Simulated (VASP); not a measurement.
# ZnS in VASP: single point with HSE06

Aim: the single point of ZnS with HSE06.

Everything below comes from runs of VASP 6.6.1. Logs are shortened: lines on timing, memory, paths and dates and some standing lists are left out, and cuts for length are marked.

## Step 1: The cell of the first run

The cell holds a slab with vacuum, 2 atoms: a = 3.851 Å, b = 3.851 Å, c = 24.600 Å, α = 90.00°, β = 90.00°, γ = 120.00°.

## Step 2: Single point, HSE06

POSCAR

```
ZnS
1.0
    3.8506951942      0.0000000000      0.0000000000
   -1.9253475971      3.3347998604      0.0000000000
    0.0000000000      0.0000000000     24.6000000000
Zn S
1 1
Direct
    0.3333333333      0.6666666667      0.3333198699
    0.6666666667      0.3333333333      0.3333467968
```

INCAR.step1

```
SYSTEM = ZnS
PREC = Accurate
ENCUT = 400
EDIFF = 1E-5
ISMEAR = 0
SIGMA = 0.01
LREAL = .False.
LASPH = .True.
NELM = 120
ALGO = Normal
ISIF = 2
LWAVE = .True.
LCHARG = .False.
LDIPOL = .True.
IDIPOL = 3
DIPOL = 0.5 0.5 0.333
NBANDS = 16
GGA = PE
GGA_COMPAT = .False.
NELMDL = -8
```

INCAR.step2

```
SYSTEM = ZnS
PREC = Accurate
ENCUT = 400
EDIFF = 1E-6
ISMEAR = 0
SIGMA = 0.01
LREAL = .False.
LASPH = .True.
NELM = 120
ALGO = Normal
ISIF = 2
LWAVE = .False.
LCHARG = .False.
LDIPOL = .True.
IDIPOL = 3
DIPOL = 0.5 0.5 0.333
GGA = PE
LHFCALC = .True.
HFSCREEN = 0.2079
PRECFOCK = Normal
NBANDS = 16
ISTART = 1
GGA_COMPAT = .False.
```

KPOINTS

```
regular mesh
0
Gamma
  6 6 1
  0 0 0
```

Potentials or basis: VASP PAW PBE potentials, release 64 (Zn, S).

Run with:

```sh
$ cat potpaw_PBE.64/Zn/POTCAR potpaw_PBE.64/S/POTCAR > POTCAR
$ cp INCAR.step1 INCAR
$ mpirun -np 1 vasp_std > vasp.out
$ cp INCAR.step2 INCAR
$ mpirun -np 1 vasp_std > vasp.out
```

OUTCAR:

```text
SYSTEM = ZnS
   PREC = Accurate
   ENCUT = 400
   EDIFF = 1E-6
   ISMEAR = 0
   LREAL = .False.
   LASPH = .True.
   NELM = 120
   ISIF = 2
   GGA = PE
   LHFCALC = .True.
   HFSCREEN = 0.2079
   PRECFOCK = Normal
   ISTART = 1

 ion  position               nearest neighbor table
   1  0.333  0.667  0.333-   2 2.22   2 2.22   2 2.22
   2  0.667  0.333  0.333-   1 2.22   1 2.22   1 2.22

  LATTYP: Found a hexagonal cell.
 ALAT       =     3.8506951942
 C/A-ratio  =     6.3884568265

  Lattice vectors:

 A1 = (   3.8506951942,   0.0000000000,   0.0000000000)
 A2 = (  -1.9253475971,   3.3347998604,   0.0000000000)
 A3 = (   0.0000000000,   0.0000000000,  24.6000000000)

Analysis of symmetry for initial positions (statically):
=====================================================================
 Subroutine PRICEL returns:
 Original cell was already a primitive cell.

 Routine SETGRP: Setting up the symmetry group for a
 hexagonal supercell.

 Subroutine GETGRP returns: Found  6 space group operations
 (whereof  6 operations were pure point group operations)
 out of a pool of 24 trial point group operations.

The static configuration has the point symmetry C_3v.

Analysis of symmetry for dynamics (positions and initial velocities):
=====================================================================
 Subroutine PRICEL returns:
 Original cell was already a primitive cell.

 Routine SETGRP: Setting up the symmetry group for a
 hexagonal supercell.

 Subroutine GETGRP returns: Found  6 space group operations
 (whereof  6 operations were pure point group operations)
 out of a pool of 24 trial point group operations.

The dynamic configuration has the point symmetry C_3v.

 Subroutine INISYM returns: Found  6 space group operations
 (whereof  6 operations are pure point group operations),
 and found     1 'primitive' translations

----------------------------------------------------------------------------------------

                                     Primitive cell

  volume of cell :     315.8959

  direct lattice vectors                    reciprocal lattice vectors
     3.850695194  0.000000000  0.000000000     0.259693367  0.149934035  0.000000000
    -1.925347597  3.334799860  0.000000000     0.000000000  0.299868071  0.000000000
     0.000000000  0.000000000 24.600000000     0.000000000  0.000000000  0.040650407

  length of vectors
     3.850695194  3.850695194 24.600000000     0.299868071  0.299868071  0.040650407

  position of ions in fractional coordinates (direct lattice)
     0.333333333  0.666666667  0.333319870
     0.666666667  0.333333333  0.333346797

  ion indices of the primitive-cell ions
   primitive index   ion index
                 1           1
                 2           2

----------------------------------------------------------------------------------------

 KPOINTS: regular mesh

Automatic generation of k-mesh.
 Grid dimensions read from file:
 generate k-points for:    6    6    1

 Generating k-lattice:

  Cartesian coordinates                     Fractional coordinates (reciprocal lattice)
     0.043282228  0.024989006  0.000000000     0.166666667 -0.000000000  0.000000000
     0.000000000  0.049978012  0.000000000     0.000000000  0.166666667  0.000000000
     0.000000000  0.000000000  0.040650407     0.000000000  0.000000000  1.000000000

  Length of vectors
     0.049978012  0.049978012  0.040650407

  Shift w.r.t. Gamma in fractional coordinates (k-lattice)
     0.000000000  0.000000000  0.000000000

 Subroutine IBZKPT returns following result:
 ===========================================

 Found      7 irreducible k-points:

 Following reciprocal coordinates:
            Coordinates               Weight
  0.000000  0.000000  0.000000      1.000000
  0.166667 -0.000000  0.000000      6.000000
  0.333333 -0.000000  0.000000      6.000000
  0.500000 -0.000000  0.000000      3.000000
  0.166667  0.166667  0.000000      6.000000
  0.333333  0.166667  0.000000     12.000000
  0.333333  0.333333  0.000000      2.000000
   k-points           NKPTS =      7   k-points in BZ     NKDIM =     36   number of bands    NBANDS=     16
   number of dos      NEDOS =    301   number of ions     NIONS =      2
   total plane-waves  NPLWV = 125440
   dimension x,y,z NGX =    28 NGY =   28 NGZ =  160
   dimension x,y,z NGXF=    56 NGYF=   56 NGZF=  320
   ions per type =               1   1
   NGX,Y,Z   is equivalent  to a cutoff of  12.09, 12.09, 10.81 a.u.
   NGXF,Y,Z  is equivalent  to a cutoff of  24.18, 24.18, 21.63 a.u.
 SYSTEM =  ZnS
   PREC   = accura    normal or accurate (medium, high low for compatibility)
   ISTART =      1    job   : 0-new  1-cont  2-samecut
   ICHARG =      0    charge: 1-file 2-atom 10-const
   ISPIN  =      1    spin polarized calculation?
   LNONCOLLINEAR =      F non collinear calculations
   LSORBIT =      F    spin-orbit coupling
   LASPH  =      T    aspherical Exc in radial PAW
   ENCUT  =  400.0 eV  29.40 Ry    5.42 a.u.   6.28  6.28 40.12*2*pi/ulx,y,z
   NELM   =    120;   NELMIN=  2; NELMDL=  0     # of ELM steps
   EDIFF  = 0.1E-05   stopping-criterion for ELM
   LREAL  =      F    real-space projection
   EDIFFG = 0.1E-04   stopping-criterion for IOM
   NSW    =      0    number of steps for IOM
   IBRION =     -1    ionic relax: 0-MD 1-quasi-New 2-CG
   NFREE  =      0    steps in history (QN), initial steepest desc. (CG)
   ISIF   =      2    stress and relaxation
   ISYM   =      3    0-nonsym 1-usesym 2-fastsym
   POTIM  = 0.5000    time-step for ionic-motion
   TEBEG  =    0.0;   TEEND  =   0.0 temperature during run
   PSTRESS=    0.0 pullay stress
   NELECT =      18.0000    total number of electrons
   NUPDOWN=      -1.0000    fix difference up-down
   EMIN   =  10.00;   EMAX   =-10.00  energy-range for DOS
   EFERMI =   0.00;   METHOD = LEGACY
   ISMEAR =     0;   SIGMA  =   0.01  broadening in eV -4-tet -1-fermi 0-gaus
   EFERMI_NEDOS =   21; number of points for ismear=-14 and -15
   IALGO  =     38    algorithm
   IMIX   =      1    mixing-type and parameters
     AMIX     =   0.40;   BMIX     =  1.00
     AMIX_MAG =   1.60;   BMIX_MAG =  1.00
  volume/ion in A,a.u.               =     157.95      1065.89
  Fermi-wavevector in a.u.,A,eV,Ry     =   0.629967  1.190465  5.399583  0.396858
  Thomas-Fermi vector in A             =   1.692438
   LORBIT       =      0    0 simple, 1 ext, 2 COOP (PROOUT), +10 PAW based schemes
   GGA     = PE    functional components
   LHFCALC =     T    Hartree Fock is set to
   PRECFOCK=normal    Normal, Fast or Accurate (Low or Medium for compatibility)
   ENCUT4O =  -1.0   cutoff for four orbital integrals eV
   NKREDX  =     1    reduce k-point grid by
   NKREDY  =     1    reduce k-point grid by
   NKREDZ  =     1    reduce k-point grid by
   AEXX    =    0.2500 exact exchange contribution
   HFSCREEN=    0.2079 screening length (either q_TF or 0.3 A-1)
   HFSCREENC=   0.2079 screening length for correlation (either q_TF or 0.3 A-1)
   ENCUTFOCK=  -1.0 apply spherical cutoff to Coloumb kernel
   IVDW    =     0    specifies the selected vdW correction
   LEPSILON=     F    determine dielectric tensor
   LRPA    =     F    only Hartree local field effects (RPA)
 non-spin polarized calculation
 Gauss-broadening in eV      SIGMA  =   0.01
  energy-cutoff  :      400.00
  volume of cell :      315.90
 maximum number of plane-waves:      5781
 NGX is ok and might be reduce to    28
  NGX = 20; NGY = 20; NGZ =126

 number of electron      17.9999995 magnetization

 dipolmoment           0.000000      0.000000      0.000114 electrons x Angstroem

 Free energy of the ion-electron system (eV)
  ---------------------------------------------------
  ext. energy  EPLUGINS =         0.00000000
  ---------------------------------------------------
  free energy    TOTEN  =        -7.87451250 eV

  energy without entropy =       -7.87451250  energy(sigma->0) =       -7.87451250

 E-fermi :  -5.6201     XC(G=0):  -1.5661

 val. band max:       -5.7060055662   @ k =   0.0000   0.0000   0.0000
 cond. band min:      -1.7858526682   @ k =   0.0000   0.0000   0.0000
 fundamental gap:      3.9201528979
 Fermi energy:        -5.6200633006

 k-point     1 :       0.0000    0.0000    0.0000
  band No.  band energies     occupation
      1     -19.0689      2.00000
      2     -13.4668      2.00000
      3     -13.4668      2.00000
      4     -12.9511      2.00000
      5     -12.9511      2.00000
      6     -12.7907      2.00000
[... 8 lines left out ...]
     15       1.8744      0.00000
     16       2.6055      0.00000

 k-point     2 :       0.1667   -0.0000    0.0000
  band No.  band energies     occupation
      1     -18.8937      2.00000
      2     -13.4478      2.00000
      3     -13.3914      2.00000
      4     -12.9876      2.00000
      5     -12.9553      2.00000
      6     -12.7724      2.00000
[... 8 lines left out ...]
     15       2.1800      0.00000
     16       2.5955      0.00000

 k-point     3 :       0.3333   -0.0000    0.0000
  band No.  band energies     occupation
      1     -18.5083      2.00000
      2     -13.3280      2.00000
      3     -13.2272      2.00000
      4     -13.0553      2.00000
      5     -12.9639      2.00000
      6     -12.7201      2.00000
[... 8 lines left out ...]
     15       3.1687      0.00000
     16       3.2126      0.00000

 k-point     4 :       0.5000   -0.0000    0.0000
  band No.  band energies     occupation
      1     -18.2944      2.00000
      2     -13.1910      2.00000
      3     -13.1369      2.00000
      4     -13.0868      2.00000
      5     -12.9681      2.00000
      6     -12.6543      2.00000
[... 8 lines left out ...]
     15       4.1417      0.00000
     16       4.1467      0.00000

 k-point     5 :       0.1667    0.1667    0.0000
  band No.  band energies     occupation
      1     -18.6107      2.00000
      2     -13.3949      2.00000
      3     -13.2509      2.00000
      4     -13.0350      2.00000
      5     -12.9658      2.00000
      6     -12.7326      2.00000
[... 8 lines left out ...]
     15       2.4441      0.00000
     16       2.9347      0.00000

 k-point     6 :       0.3333    0.1667    0.0000
  band No.  band energies     occupation
      1     -18.2996      2.00000
      2     -13.2664      2.00000
      3     -13.1081      2.00000
      4     -13.0762      2.00000
      5     -12.9788      2.00000
      6     -12.6066      2.00000
[... 8 lines left out ...]
     15       3.8616      0.00000
     16       4.1384      0.00000

 k-point     7 :       0.3333    0.3333    0.0000
  band No.  band energies     occupation
      1     -18.1937      2.00000
      2     -13.2228      2.00000
      3     -13.0944      2.00000
      4     -13.0783      2.00000
      5     -12.9941      2.00000
      6     -12.4486      2.00000
[... 8 lines left out ...]
     15       5.0938      0.00000
     16       5.1233      0.00000

------------------------ aborting loop because EDIFF is reached ----------------------------------------

 vacuum level on the upper side and lower side of the slab       (xc-potential included)        -0.331        -0.332

  FORCE on cell =-STRESS in cart. coord.  units (eV):
  Direction    XX          YY          ZZ          XY          YZ          ZX
  --------------------------------------------------------------------------------------
  -------------------------------------------------------------------------------------
  Total        0.5115393      0.5115393     -0.0696378      0.0000000      0.0000000      0.0000000
  in kB        2.5944518      2.5944518     -0.3531925      0.0000000      0.0000000      0.0000000
  external PRESSURE =       1.6119037 kB  Pullay stress =       0.0000000 kB

 VOLUME and BASIS-vectors are now :
 -----------------------------------------------------------------------------
  energy-cutoff  :      400.00
  volume of cell :      315.90
      direct lattice vectors                 reciprocal lattice vectors
     3.850695194  0.000000000  0.000000000     0.259693367  0.149934035  0.000000000
    -1.925347597  3.334799860  0.000000000     0.000000000  0.299868071  0.000000000
     0.000000000  0.000000000 24.600000000     0.000000000  0.000000000  0.040650407

 POSITION                                       TOTAL-FORCE (eV/Angst)
 -----------------------------------------------------------------------------------
     -0.00000      2.22320      8.19967         0.000000      0.000000      0.001270
      1.92535      1.11160      8.20033        -0.000000     -0.000000     -0.001270
 -----------------------------------------------------------------------------------
    total drift:                               -0.000004      0.000001      0.001945

  FREE ENERGIE OF THE ION-ELECTRON SYSTEM (eV)
  ---------------------------------------------------
  free  energy   TOTEN  =        -7.8745125028 eV

  energy  without entropy=       -7.8745125028  energy(sigma->0) =       -7.87451250

 vacuum level on the upper side and lower side of the slab         0.621         0.619
```

Wall time 44 min (1 thread of Oxide Virtual Turin-like, shared host); peak memory 0.43 GiB.

Results:

- Free energy: -7.8745 eV
- Band gap on the k mesh: 3.92 eV

Levels at points of the mesh, in eV from the valence-band top:
| k point | band 7 | band 8 | band 9 | band 10 | band 11 | band 12 |
| --- | --- | --- | --- | --- | --- | --- |
| (0.00, 0.00, 0.00) | -1.81 | 0.00 | 0.00 | 3.92 | 6.26 | 6.33 |
| (0.50, 0.00, 0.00) | -4.63 | -1.62 | -0.40 | 5.42 | 5.77 | 9.16 |

Caveat: the PAW data sets were made with another functional, which shifts forces and pressure a little.
